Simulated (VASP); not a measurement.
# Yb (Fm-3m) in VASP: notebook, part 2 of 2

VASP 6.6.1. The steps go on from the part before.

### Step 3. Single point, PBE

This run uses another cell than the first one, of 35.69 Å³/atom.

INCAR

```
PREC = Accurate
ENCUT = 520
EDIFF = 1E-6
ISMEAR = -1
SIGMA = 0.1
LREAL = F
LASPH = T
NELM = 100
ALGO = Normal
ISIF = 2
LWAVE = F
LCHARG = F
GGA = PE
NBANDS = 18
```

KPOINTS

```
regular mesh
0
Gamma
  13 13 13
```

POSCAR

```
Yb
1.0
    0.0000000000      2.6132036540      2.6132036540
    2.6132036540      0.0000000000      2.6132036540
    2.6132036540      2.6132036540      0.0000000000
Yb
1
Direct
    0.0000000000      0.0000000000      0.0000000000
```

Potentials or basis: VASP PAW PBE potentials, release 64 (Yb).

Started as:

```console
> cat potpaw_PBE.64/Yb/POTCAR > POTCAR
> mpirun -np 1 vasp_std > vasp.out
```

It took 67 s on 1 thread of Intel Xeon 6975P-C (Granite Rapids), shared host; peak memory 0.2 GiB.

It converged, with:

```yaml
Free_energy: -3.6008 eV
Pressure: -1.1 GPa
```

Levels at points of the mesh, in eV from the Fermi level:
```tsv
k point	band 10	band 11	band 12	band 13	band 14	band 15
(0.00, 0.00, 0.00)	-0.44	-0.44	-0.44	2.81	2.81	2.81
```

Caveat: spin-orbit coupling is left out, which moves the levels of the heavy elements.

### Step 4. Relaxation of cell and atoms, PBE, target pressure 11 GPa, at which the enthalpy is minimised

This run uses another cell than the first one, of 25.38 Å³/atom.

INCAR

```
SYSTEM = Yb
  PREC = Accurate
  ENCUT = 600
  EDIFF = 1E-6
  ISMEAR = -1
  SIGMA = 0.1
  LREAL = .False.
  LASPH = .True.
  NELM = 60
  ALGO = Normal
  ISIF = 3
  LWAVE = .False.
  LCHARG = .False.
  GGA = PE
  IBRION = 2
  NSW = 60
  EDIFFG = -0.005
  PSTRESS = 110.0
```

KPOINTS

```
Automatic mesh
0
Gamma
  14 14 14
  0 0 0
```

POSCAR

```
Yb
1.0
    0.0000000000      2.3323646850      2.3323646850
    2.3323646850      0.0000000000      2.3323646850
    2.3323646850      2.3323646850      0.0000000000
Yb
1
Direct
    0.0000000000      0.0000000000      0.0000000000
```

Started as:

```console
> cat potpaw_PBE.64/Yb/POTCAR > POTCAR
> mpirun -np 1 vasp_std > vasp.out
```

It took 11 min on 1 thread of Intel Xeon 6975P-C (Granite Rapids), shared host; peak memory 0.26 GiB.

The run converged. Its results:

- Free energy: -3.3511 eV
- Relaxed volume: 25.81 Å³/atom
- Relaxed cell: a = 3.317 Å, b = 3.317 Å, c = 3.317 Å, α = 60.00°, β = 60.00°, γ = 60.00°
- Space group after relaxing (to 0.1 Å): Fm-3m (No. 225)
- Energy change on relaxing (the run minimises the enthalpy): -29.7 meV/atom
- Ionic steps: 20
- Pressure after relaxing: 11.0 GPa
- Band gap on the k mesh: zero (bands 12 and 13 overlap by 0.45 eV)

The path:
```
step  energy change (eV)  largest force (eV/Å)  pressure (GPa)  volume (Å³)
   1              0.0000                0.0000           11.29        25.38
   2             -0.0117                0.0000           11.91        25.54
   3             -0.0451                0.0000           10.53        26.05
   4             -0.0339                0.0000           11.53        25.87
   5             -0.0398                0.0000           10.21        25.96
   6             -0.0362                0.0000           12.07        25.91
   7             -0.0383                0.0000            9.19        25.94
   8             -0.0370                0.0000           10.38        25.92
   9             -0.0298                0.0000           12.24        25.81
  10             -0.0346                0.0000           10.64        25.88
  11             -0.0335                0.0000           10.45        25.87
  12             -0.0317                0.0000           10.40        25.84
  13             -0.0307                0.0000           10.49        25.82
  14             -0.0303                0.0000           10.75        25.82
  15             -0.0300                0.0000           10.48        25.81
  16             -0.0251                0.0000           11.52        25.74
  17             -0.0260                0.0000           11.30        25.75
  18             -0.0275                0.0000           11.85        25.77
  19             -0.0291                0.0000           11.90        25.80
  20             -0.0297                0.0000           11.00        25.81
```

Final structure:
```yaml
crystal:
  lattice:
    - [0.00000, 2.34553, 2.34553]
    - [2.34553, 0.00000, 2.34553]
    - [2.34553, 2.34553, 0.00000]
  atoms:
    - { symbol: Yb, position: [0.00000, 0.00000, 0.00000] }
```

Levels at points of the mesh, in eV from the Fermi level:
```csv
k point,band 9,band 10,band 11,band 12,band 13,band 14,band 15,band 16
"(0.00, 0.00, 0.00)",-0.61,-0.42,-0.42,-0.42,3.20,3.20,3.20,6.18
"(0.50, 0.00, 0.00)",-0.56,-0.46,-0.46,-0.42,1.51,2.89,2.89,8.41
"(0.50, 0.50, 0.00)",-0.56,-0.50,-0.49,-0.48,-0.48,3.42,8.46,9.11
```

Caveat: the cell is relaxed towards a set pressure, so the run minimises the enthalpy, not the energy; spin-orbit coupling is left out, which moves the levels of the heavy elements.

### Step 5. Relaxation of cell and atoms, PBE

This run uses another cell than the first one, of 35.62 Å³/atom.

INCAR

```
PREC = Accurate
ENCUT = 600
EDIFF = 1E-6
ISMEAR = -1
SIGMA = 0.1
LREAL = F
LASPH = T
NELM = 60
ALGO = Normal
ISIF = 3
LWAVE = F
LCHARG = F
GGA = PE
IBRION = 2
NSW = 60
EDIFFG = -0.005
```

KPOINTS

```
Automatic mesh
0
Gamma
  13 13 13
```

POSCAR

```
Yb
1.0
    0.0000000000      2.6115853807      2.6115853807
    2.6115853807      0.0000000000      2.6115853807
    2.6115853807      2.6115853807      0.0000000000
Yb
1
Direct
    0.0000000000      0.0000000000      0.0000000000
```

Potentials or basis: VASP PAW PBE potentials, release 64 (Yb).

Started as:

```console
> cat potpaw_PBE.64/Yb/POTCAR > POTCAR
> mpirun -np 1 vasp_std > vasp.out
```

OUTCAR:

```text
PREC = Accurate
   ENCUT = 600
   EDIFF = 1E-6
   ISMEAR = -1
   LREAL = F
   LASPH = T
   NELM = 60
   ISIF = 3
   GGA = PE
   IBRION = 2
   NSW = 60
   EDIFFG = -0.005

 ion  position               nearest neighbor table
   1  0.000  0.000  0.000-

  LATTYP: Found a face centered cubic cell.
 ALAT       =     5.2231707614

  Lattice vectors:

 A1 = (   0.0000000000,   2.6115853807,   2.6115853807)
 A2 = (   2.6115853807,   0.0000000000,   2.6115853807)
 A3 = (   2.6115853807,   2.6115853807,   0.0000000000)

Analysis of symmetry for initial positions (statically):
=====================================================================
 Subroutine PRICEL returns:
[... 348 lines left out ...]

 Free energy of the ion-electron system (eV)
  ---------------------------------------------------
  ext. energy  EPLUGINS =         0.00000000
  ---------------------------------------------------
  free energy    TOTEN  =        -3.60134383 eV

  energy without entropy =       -3.51016153  energy(sigma->0) =       -3.55575268

 E-fermi :   1.6462     XC(G=0):  -9.4868

 val. band max:        1.6285340265   @ k =  -0.3846   0.3077   0.0000
 cond. band min:       1.7159351637   @ k =   0.4615   0.4615   0.0000
 fundamental gap:      0.0874011372
 Fermi energy:         1.6462498457

 k-point     1 :       0.0000    0.0000    0.0000
  band No.  band energies     occupation
      1     -50.1845      2.00000
      2     -22.3513      2.00000
      3     -22.3513      2.00000
      4     -22.3513      2.00000
      5      -3.5790      2.00000
      6       1.0159      1.99635
[... 433 lines left out ...]
      3     -22.4364      2.00000
      4     -22.4166      2.00000
      5      -0.2137      2.00000
      6       1.0525      1.99474
[... 8 lines left out ...]
     15       4.7912      0.00000
     16       7.4849      0.00000

 [... further k-points ...]
[... 5 lines left out ...]
  --------------------------------------------------------------------------------------
  -------------------------------------------------------------------------------------
  Total       -0.0042318     -0.0042318     -0.0042318     -0.0000000      0.0000000     -0.0000000
  in kB       -0.1903261     -0.1903261     -0.1903261     -0.0000000      0.0000000     -0.0000000
  external PRESSURE =      -0.1903261 kB  Pullay stress =       0.0000000 kB
[... 16 lines left out ...]
  FREE ENERGIE OF THE ION-ELECTRON SYSTEM (eV)
  ---------------------------------------------------
  free  energy   TOTEN  =        -3.6013438277 eV

  energy  without entropy=       -3.5101615272  energy(sigma->0) =       -3.55575268

 reached required accuracy - stopping structural energy minimisation
```

CONTCAR:

```text
Yb
   1.00000000000000
    -0.0000000000000000    2.6115660410920669    2.6115660410920669
     2.6115660410920669    0.0000000000000000    2.6115660410920669
     2.6115660410920669    2.6115660410920669   -0.0000000000000000
  Yb
     1
Direct
     0.0000000000000000    0.0000000000000000    0.0000000000000000

  0.00000000E+00  0.00000000E+00  0.00000000E+00
```

Run time: 4.7 min. Hardware: 1 thread of Intel Xeon 6975P-C (Granite Rapids), shared host; peak memory 0.23 GiB.

Results:

```
Free energy               : -3.6013 eV
Energy gained by relaxing : 0.0 meV/atom
Ionic steps               : 11
Pressure after relaxing   : 0.0 GPa
```

Final structure:
```
Yb
1.0
     0.00000    2.61157    2.61157
     2.61157    0.00000    2.61157
     2.61157    2.61157    0.00000
Yb
1
Direct
  0.00000 0.00000 0.00000
```

Caveat: spin-orbit coupling is left out, which moves the levels of the heavy elements. Spin polarisation is off, so any magnetic state and its effect on volume and gap are missing.

### Step 6. Summary

```tsv
task	cell	k mesh	cutoff (eV)	gap on the mesh (eV)	pressure (GPa)
single point	a = 3.308 Å, angles 60.0°, 1 atom	14 × 14 × 14	520	none	10.1
single point	a = 3.696 Å, angles 60.0°, 1 atom	13 × 13 × 13	520	-	-1.1
relaxation of cell and atoms	relaxed to 11 GPa from a = 3.298 Å, angles 60.0°, 1 atom	14 × 14 × 14	600	none	11.0
relaxation of cell and atoms	relaxed from a = 3.693 Å, angles 60.0°, 1 atom	13 × 13 × 13	600	-	0.0
```

Alike in all rows: level PBE; potentials or basis VASP PAW PBE potentials, release 64 (Yb); no spin polarisation; smearing fermi-dirac 0.1 eV.

Caveats: spin-orbit coupling is left out, which moves the levels of the heavy elements; the cell stands under pressure (at least some runs); the cell is relaxed towards a set pressure, so the run minimises the enthalpy, not the energy (at least some runs).

Total energies depend on the potentials used, so only differences within one code and one set of settings carry meaning.

The gap in the log of VASP goes by the Fermi energy; the results here count the filled bands.